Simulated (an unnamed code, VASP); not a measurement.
# Be5Te2: VASP beside the unnamed code

File INCAR:

```
SYSTEM = Be5Te2
ALGO     = Normal         ! electronic algorithm
EDIFF    = 1E-7           ! SCF threshold, eV
EDIFFG   = -0.08          ! ionic threshold
ENCUT    = 600            ! plane-wave cutoff, eV
GGA      = PE             ! functional
IBRION   = 2              ! ionic algorithm
ISIF     = 3              ! what is computed and relaxed
ISMEAR   = 0              ! smearing method
LASPH    = .TRUE.         ! aspherical terms in the spheres
LCHARG   = .FALSE.        ! write CHGCAR
LREAL    = .FALSE.        ! projectors in reciprocal space
LWAVE    = .FALSE.        ! write WAVECAR
NELM     = 80             ! most SCF steps
NSW      = 36             ! ionic steps
PREC     = Accurate       ! precision mode
SIGMA    = 0.2            ! smearing width, eV
```

The input KPOINTS:

```
k-points
0
G
  4 4 3
  0 0 0
```

The input POSCAR:

```
Be5Te2
1.0
    4.3695404900      0.0000000000      0.0000000000
    0.0000000000      4.3695404900      0.0000000000
    0.0000000000      0.0000000000      5.5106603400
Be Te
5 2
Direct
    0.8538880800      0.5000000000      0.0000000000
    0.1461119200      0.5000000000      0.0000000000
    0.5000000000      0.8538880800      0.0000000000
    0.5000000000      0.1461119200      0.0000000000
    0.5000000000      0.5000000000      0.0000000000
    0.0000000000      0.0000000000      0.2343350000
    0.0000000000      0.0000000000      0.7656650000
```

Input for the unnamed code:

```yaml
crystal:
  lattice:
    - [4.36954049, 0.0, 0.0]
    - [0.0, 4.36954049, 0.0]
    - [0.0, 0.0, 5.51066034]
  atoms:
    - { symbol: Be, position: [0.85388808, 0.5, 0.0] }
    - { symbol: Be, position: [0.14611192, 0.5, 0.0] }
    - { symbol: Be, position: [0.5, 0.85388808, 0.0] }
    - { symbol: Be, position: [0.5, 0.14611192, 0.0] }
    - { symbol: Be, position: [0.5, 0.5, 0.0] }
    - { symbol: Te, position: [0.0, 0.0, 0.234335] }
    - { symbol: Te, position: [0.0, 0.0, 0.765665] }
basis:
  ecutwfc: 420
kpoints:
  mp_grid: { grid: [4, 4, 3] }
hamiltonian:
  xc: pbe
scf:
  occupations: { method: gaussian, width: 0.2 }
  lower_state_search: "off"
output:
  forces: true
  stress: true
  eigenvalues: true
relax:
  adjacent_minimum: "off"
  f_tol: 0.08
  max_steps: 16
  cell: { stress_tol: 0.8 }
```

Alike in both runs: task relaxation of cell and atoms; functional PBE; k mesh 4 × 4 × 3; occupations gaussian, width 0.2 eV; no spin polarisation.

|  | VASP | unnamed code |
| --- | --- | --- |
| version | VASP 6.6.1 | unnamed code |
| potentials or method | VASP PAW PBE potentials, release 64 (Be, Te), cutoff 600 eV | scalar-relativistic, plane waves, PAW |
| valence electrons in the cell | 22 | 42 |

VASP gave:

```
gap on the k mesh at the Fermi level, each at its own relaxed structure (eV) : none
relaxed volume (Å³/atom)                                                     : 28.03
relaxed cell length with the largest relative difference (Å)                 : 5.835
```

Q: Which values does the unnamed code return?

A: gap on the k mesh at the Fermi level, each at its own relaxed structure (eV): none; relaxed volume (Å³/atom): 28.49; relaxed cell length with the largest relative difference (Å): 5.948.

A gap of «none» marks a metal or a gap that the smearing closes. VASP's potentials hold 22 valence electrons a cell and the unnamed code's 42, so a difference there can come from the potentials and not from the codes.

The k mesh is coarse, so the values compare programs but aren't converged. Neither program's run includes spin-orbit coupling. Noted on VASP's run: the volume moved by over 15 %.

Cost of the runs:

- unnamed code: 25 s of wall time on 1 thread of an Intel Xeon 6975P-C (Granite Rapids), started by `dft run input.yaml --threads 1 --pin off --max-ram 2560MiB --backend cpu --events-out ev --progress --plain --runs-dir out`.

Each run was timed once on a host shared with other jobs, which can slow it. The unnamed code's time covers its whole relaxation, of 12 steps. The unnamed code was a development build. These times show the scale of the cost.
